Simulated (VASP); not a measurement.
Here is a VASP 6.6.1 calculation.

File INCAR:

```
PREC = Accurate
ENCUT = 400
EDIFF = 1E-6
ISMEAR = 1
SIGMA = 0.1
LREAL = False
LASPH = True
NELM = 120
ALGO = Normal
ISIF = 2
LWAVE = False
LCHARG = True
LDIPOL = True
IDIPOL = 3
DIPOL = 0.5 0.5 0.686
GGA = CA
LELF = True
LVHAR = True
LVACPOTAV = True
NBANDS = 22
GGA_COMPAT = False
NELMDL = -8
```

The input KPOINTS:

```
Automatic mesh
0
Gamma
  8 8 1
```

POSCAR

```
Al
1.0
    4.0685612913      0.0000000000      0.0000000000
    0.0000000000      4.0685612913      0.0000000000
    0.0000000000      0.0000000000     28.0057952337
Al
8
Direct
    0.5000000000      0.0000000000      0.5764302655
    0.0000000000      0.5000000000      0.5764302655
    0.0000000000      1.0000000000      0.6501396126
    0.5000000000      0.5000000000      0.6522065647
    0.5000000000      1.0000000000      0.7229859578
    0.0000000000      0.5000000000      0.7229859578
    0.0000000000      1.0000000000      0.7953784057
    0.5000000000      0.5000000000      0.7954395539
```

Potentials or basis: VASP PAW LDA potentials, release 64 (Al).

The run is started by

```sh
$ cat potpaw_LDA.64/Al/POTCAR > POTCAR
$ mpirun -np 1 vasp_std > vasp.out
```

(1) Estimate the largest force.

(2) What does it give for the band gap on the k mesh?

## Answers

(1) 0.164 eV/Å.

(2) zero (bands 12 and 13 overlap by 1.50 eV).

Time and hardware: the LDA single point behind this (8 atoms in its input) took 4 min (wall time) on one MPI rank of Intel Xeon (Emerald Rapids). The host was shared with other jobs, which can slow a run.
